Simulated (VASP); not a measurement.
# NiO (Fm-3m) in VASP: a series of runs

The runs below take NiO through single point, relaxation of cell and atoms, with PBEsol.

All numbers are computed with VASP 6.6.1; they aren't measurements. Logs are shortened: lines on timing, memory, paths and dates and some standing lists are left out, and cuts for length are marked.

**What was measured.**

“Local correlations, non-local screening, multiplets, and band formation in NiO”, 2012, arxiv:1210.6675 quotes, for a bulk crystal of NiO: band gap 4.3 eV.

The results are compared with them further down.

### 1 The cell of the first run

It takes space group Fm-3m (No. 225, cubic). Conventional cell: a = 4.116 Å, b = 4.116 Å, c = 4.116 Å, α = 90.00°, β = 90.00°, γ = 90.00°. Ni (site symmetry m-3m) has 6 O at 2.06 Å within 2.7 Å. O (site symmetry m-3m) has 6 Ni at 2.06 Å within 2.7 Å.

### 2 Single point, PBEsol, collinear spin, ferromagnetic start

INCAR reads:

```
ALGO = Normal
EDIFF = 1E-6
ENCUT = 600
GGA = PS
GGA_COMPAT = False
ISIF = 2
ISMEAR = 0
ISPIN = 2
LASPH = True
LCHARG = False
LMAXMIX = 4
LORBIT = 11
LREAL = False
LWAVE = False
MAGMOM = 0.71 0.12
NBANDS = 19
NELM = 200
PREC = Accurate
SIGMA = 0.1
```

KPOINTS reads:

```
k-points
0
Gamma
  18 18 18
```

POSCAR reads:

```
NiO
1.0
    0.0000000000      2.0580308990      2.0580308990
    2.0580308990      0.0000000000      2.0580308990
    2.0580308990      2.0580308990      0.0000000000
Ni O
1 1
Direct
    0.0000000000      0.0000000000      0.0000000000
    0.5000000000      0.5000000000      0.5000000000
```

Potentials or basis: VASP PAW PBE potentials, release 64 (Ni, O).

Run with:

```
> cat potpaw_PBE.64/Ni/POTCAR potpaw_PBE.64/O/POTCAR > POTCAR
> mpirun -np 1 vasp_std > vasp.out
```

OUTCAR:

```text
EDIFF = 1E-6
   ENCUT = 600
   GGA = PS
   ISIF = 2
   ISMEAR = 0
   ISPIN = 2
   LASPH = True
   LORBIT = 11
   LREAL = False
   NELM = 200
   PREC = Accurate

 ion  position               nearest neighbor table
   1  0.000  0.000  0.000-   2 2.06   2 2.06   2 2.06   2 2.06   2 2.06   2 2.06
   2  0.500  0.500  0.500-   1 2.06   1 2.06   1 2.06   1 2.06   1 2.06   1 2.06

  LATTYP: Found a face centered cubic cell.
 ALAT       =     4.1160617980

  Lattice vectors:

 A1 = (   0.0000000000,   2.0580308990,   2.0580308990)
 A2 = (   2.0580308990,   0.0000000000,   2.0580308990)
 A3 = (   2.0580308990,   2.0580308990,   0.0000000000)

Analysis of symmetry for initial positions (statically):
=====================================================================
 Subroutine PRICEL returns:
 Original cell was already a primitive cell.

 Routine SETGRP: Setting up the symmetry group for a
 face centered cubic supercell.

 Subroutine GETGRP returns: Found 48 space group operations
 (whereof 48 operations were pure point group operations)
 out of a pool of 48 trial point group operations.

The static configuration has the point symmetry O_h .

Analysis of symmetry for dynamics (positions and initial velocities):
=====================================================================
 Subroutine PRICEL returns:
 Original cell was already a primitive cell.

 Routine SETGRP: Setting up the symmetry group for a
 face centered cubic supercell.

 Subroutine GETGRP returns: Found 48 space group operations
 (whereof 48 operations were pure point group operations)
 out of a pool of 48 trial point group operations.

The dynamic configuration has the point symmetry O_h .

Analysis of structural, dynamic, and magnetic symmetry:
=====================================================================
 Subroutine PRICEL returns:
 Original cell was already a primitive cell.

 Routine SETGRP: Setting up the symmetry group for a
 face centered cubic supercell.

 Subroutine GETGRP returns: Found 48 space group operations
 (whereof 48 operations were pure point group operations)
 out of a pool of 48 trial point group operations.

The overall configuration has the point symmetry O_h .

 Subroutine INISYM returns: Found 48 space group operations
 (whereof 48 operations are pure point group operations),
 and found     1 'primitive' translations

----------------------------------------------------------------------------------------

                                     Primitive cell

  volume of cell :      17.4335

[... 111 lines left out ...]
  Thomas-Fermi vector in A             =   2.689555
   LORBIT       =     11    0 simple, 1 ext, 2 COOP (PROOUT), +10 PAW based schemes
   GGA     = PS    functional components
   LHFCALC =     F    Hartree Fock is set to
   AEXX    =    0.0000 exact exchange contribution
   IVDW    =     0    specifies the selected vdW correction
   LEPSILON=     F    determine dielectric tensor
   LRPA    =     F    only Hartree local field effects (RPA)
 spin polarized calculation
 Gauss-broadening in eV      SIGMA  =   0.10
  energy-cutoff  :      600.00
  volume of cell :       17.43
 maximum number of plane-waves:       594
   NGX = 11   NGY = 11   NGZ = 11

 number of electron      15.9999988 magnetization       1.1980596

 Free energy of the ion-electron system (eV)
  ---------------------------------------------------
  ext. energy  EPLUGINS =         0.00000000
  ---------------------------------------------------
  free energy    TOTEN  =       -12.40101258 eV

  energy without entropy =      -12.39187644  energy(sigma->0) =      -12.39644451

 E-fermi :   8.4053     XC(G=0): -13.2018

 val. band max:        8.4051396970   @ k =  -0.3333   0.2778   0.1111
 cond. band min:       8.4074368373   @ k =  -0.2222   0.3333   0.1111
 fundamental gap:      0.0022971403
 Fermi energy:         8.4052767621

 spin component 1

 k-point     1 :       0.0000    0.0000    0.0000
  band No.  band energies     occupation
      1     -12.4463      1.00000
      2       5.0856      1.00000
      3       5.0856      1.00000
      4       5.0856      1.00000
      5       5.7349      1.00000
      6       5.7349      1.00000
[... 517 lines left out ...]
     18      39.4160      0.00000
     19      40.5944      0.00000

 [... further k-points ...]

 spin component 2

 k-point     1 :       0.0000    0.0000    0.0000
  band No.  band energies     occupation
      1     -12.1693      1.00000
      2       5.4126      1.00000
      3       5.4126      1.00000
      4       5.4126      1.00000
      5       6.5520      1.00000
      6       6.5520      1.00000
[... 517 lines left out ...]
     18      39.7756      0.00000
     19      40.9961      0.00000

 [... further k-points ...]

------------------------ aborting loop because EDIFF is reached ----------------------------------------

  FORCE on cell =-STRESS in cart. coord.  units (eV):
  Direction    XX          YY          ZZ          XY          YZ          ZX
  --------------------------------------------------------------------------------------
  -------------------------------------------------------------------------------------
  Total       -0.0474131     -0.0474131     -0.0474131      0.0000000      0.0000000      0.0000000
  in kB       -4.3573592     -4.3573592     -4.3573592      0.0000000      0.0000000      0.0000000
  external PRESSURE =      -4.3573592 kB  Pullay stress =       0.0000000 kB

 VOLUME and BASIS-vectors are now :
 -----------------------------------------------------------------------------
  energy-cutoff  :      600.00
  volume of cell :       17.43
      direct lattice vectors                 reciprocal lattice vectors
     0.000000000  2.058030899  2.058030899    -0.242950677  0.242950677  0.242950677
     2.058030899  0.000000000  2.058030899     0.242950677 -0.242950677  0.242950677
     2.058030899  2.058030899  0.000000000     0.242950677  0.242950677 -0.242950677

 POSITION                                       TOTAL-FORCE (eV/Angst)
 -----------------------------------------------------------------------------------
      0.00000      0.00000      0.00000        -0.000000     -0.000000     -0.000000
      2.05803      2.05803      2.05803         0.000000      0.000000      0.000000
 -----------------------------------------------------------------------------------
    total drift:                                0.000000     -0.000000     -0.000000

  FREE ENERGIE OF THE ION-ELECTRON SYSTEM (eV)
  ---------------------------------------------------
  free  energy   TOTEN  =       -12.4010125829 eV

  energy  without entropy=      -12.3918764357  energy(sigma->0) =      -12.39644451

 total charge

# of ion       s       p       d       tot
------------------------------------------
    1        0.348   0.438   8.332   9.119
    2        1.555   3.393   0.000   4.948
--------------------------------------------------
tot          1.903   3.832   8.332  14.067

 magnetization (x)

# of ion       s       p       d       tot
------------------------------------------
    1        0.010   0.013   0.982   1.005
    2        0.023   0.141   0.000   0.164
--------------------------------------------------
tot          0.033   0.155   0.982   1.169
```

OSZICAR:

```text
N       E                     dE             d eps       ncg     rms          rms(c)
DAV:   1     0.903543869902E+02    0.90354E+02   -0.76896E+03 15984   0.117E+03
DAV:   2    -0.885525313190E+01   -0.99210E+02   -0.86885E+02 15318   0.256E+02
DAV:   3    -0.144360393369E+02   -0.55808E+01   -0.52741E+01 16961   0.600E+01
DAV:   4    -0.144875590469E+02   -0.51520E-01   -0.51447E-01 16534   0.555E+00
[... 24 lines left out ...]
DAV:  29    -0.124010076782E+02   -0.75332E-05   -0.80706E-05 19918   0.186E-01    0.144E-02
DAV:  30    -0.124010118875E+02   -0.42093E-05   -0.22057E-05 17866   0.926E-02    0.109E-02
DAV:  31    -0.124010003560E+02    0.11531E-04   -0.43618E-05 17553   0.131E-01    0.202E-02
DAV:  32    -0.124010121202E+02   -0.11764E-04   -0.17934E-05 17359   0.872E-02    0.413E-03
DAV:  33    -0.124010125829E+02   -0.46263E-06   -0.20942E-06 13966   0.261E-02
   1 F= -.12401013E+02 E0= -.12396445E+02  d E =-.913615E-02  mag=     1.1990
```

It took 9.1 min on 1 thread of Oxide Virtual Turin-like, shared host; peak memory 0.21 GiB.

Results:

- Free energy: -12.4010 eV
- Pressure: -0.4 GPa
- Net moment: 1.20 μB per cell
- Site moments: Ni +1.00; O +0.16 μB
- Valence electrons inside the program's atomic spheres: Ni 9.12; O 4.95

Caveat: the PAW data sets were made with another functional, which shifts forces and pressure a little; a cell with one magnetic atom can't hold antiferromagnetic order, which such compounds often take; semilocal functionals often make such compounds metallic where correlation or magnetic order opens a gap, which also shifts bond lengths.

### 3 Relaxation of cell and atoms, PBEsol, collinear spin, ferromagnetic start

This run uses another cell than the first one, of 8.48 Å³/atom.

INCAR reads:

```
SYSTEM = NiO
ALGO = Normal ; EDIFF = 1E-7
EDIFFG = -0.005 ; ENCUT = 600
GGA = PS ; GGA_COMPAT = .False.
IBRION = 2 ; ISIF = 3
ISMEAR = 0 ; ISPIN = 2
LASPH = .True. ; LCHARG = .False.
LMAXMIX = 4 ; LORBIT = 11
LREAL = .False. ; LWAVE = .False.
MAGMOM = 0.71 0.12 ; NELM = 200
NELMIN = 4 ; NSW = 100
PREC = Accurate ; SIGMA = 0.1
```

KPOINTS reads:

```
k-points
0
Gamma
  18 18 18
  0 0 0
```

POSCAR reads:

```
NiO
1.0
    0.0000000000      2.0388855821      2.0388855821
    2.0388855821      0.0000000000      2.0388855821
    2.0388855821      2.0388855821      0.0000000000
Ni O
1 1
Direct
    0.0000000000      0.0000000000      0.0000000000
    0.5000000000      0.5000000000      0.5000000000
```

Potentials or basis: VASP PAW PBE potentials, release 64 (Ni, O).

Run with:

```
> cat potpaw_PBE.64/Ni/POTCAR potpaw_PBE.64/O/POTCAR > POTCAR
> mpirun -np 1 vasp_std > vasp.out
```

Wall time 11 min (1 thread of Oxide Virtual Turin-like, shared host); peak memory 0.19 GiB.

It converged, with:

| Quantity | Value |
| --- | --- |
| Free energy | -12.3999 eV |
| Relaxed volume | 8.70 Å³/atom |
| Relaxed cell | a = 2.908 Å, b = 2.908 Å, c = 2.908 Å, α = 60.00°, β = 60.00°, γ = 60.00° |
| Space group after relaxing (to 0.1 Å) | Fm-3m (No. 225) |
| Energy gained by relaxing | 2.1 meV/atom |
| Ionic steps | 4 |
| Pressure after relaxing | 0.0 GPa |
| Net moment | 1.19 μB per cell |
| Site moments | Ni +0.99; O +0.16 μB |
| Valence electrons inside the program's atomic spheres | Ni 9.12; O 4.95 |

Step by step:
```tsv
step	energy change (eV)	largest force (eV/Å)	pressure (GPa)	volume (Å³)
1	0.0000	0.0000	4.09	16.95
2	-0.0039	0.0000	-1.02	17.49
3	-0.0041	0.0000	0.65	17.33
4	-0.0042	0.0000	0.02	17.39
```

Final structure:
```
Ni O
1.0
     0.00000    2.05644    2.05644
     2.05644    0.00000    2.05644
     2.05644    2.05644    0.00000
Ni O
1 1
Direct
  0.00000 0.00000 0.00000
  0.50000 0.50000 0.50000
```

Levels at points of the mesh, in eV from the Fermi level:
Spin up:
| k point | band 6 | band 7 | band 8 | band 9 | band 10 | band 11 | band 12 |
| --- | --- | --- | --- | --- | --- | --- | --- |
| (0.00, 0.00, 0.00) | -2.66 | -2.48 | -2.48 | -2.48 | 1.70 | 17.74 | 19.16 |
| (0.50, 0.00, 0.00) | -1.64 | -1.15 | 0.69 | 0.69 | 5.52 | 10.30 | 14.19 |
| (0.50, 0.50, 0.00) | -2.27 | -1.62 | -1.32 | -1.32 | 6.39 | 10.68 | 12.33 |
Spin down:
```csv
k point,band 3,band 4,band 5,band 6,band 7,band 8,band 9,band 10,band 11,band 12
"(0.00, 0.00, 0.00)",-3.01,-3.01,-1.86,-1.86,-1.86,-1.07,-1.07,1.94,17.72,19.35
"(0.50, 0.00, 0.00)",-5.44,-5.44,-0.90,-0.90,-0.51,1.95,1.95,5.65,10.65,14.39
"(0.50, 0.50, 0.00)",-4.41,-4.41,-2.98,-0.63,-0.63,-0.62,0.02,6.70,10.92,12.56
```

Caveat: the PAW data sets were made with another functional, which shifts forces and pressure a little; a cell with one magnetic atom can't hold antiferromagnetic order, which such compounds often take; semilocal functionals often make such compounds metallic where correlation or magnetic order opens a gap, which also shifts bond lengths.

### 4 Against experiment

Step 2. Measured gap of NiO: 4.3 eV (quoted in “Local correlations, non-local screening, multiplets, and band formation in NiO”, 2012, arxiv:1210.6675). This calculation gives 0.00 eV (-4.30 eV). So large a miss can be the level of theory's own, or it may mean another phase, state or a wrong row. The value is that of PBEsol on a finite k mesh, which can miss the band edges, without temperature or zero-point motion. Semilocal functionals fall short of measured gaps as a rule. The run's magnetic order (collinear spin, ferromagnetic start) needn't be the measured crystal's.
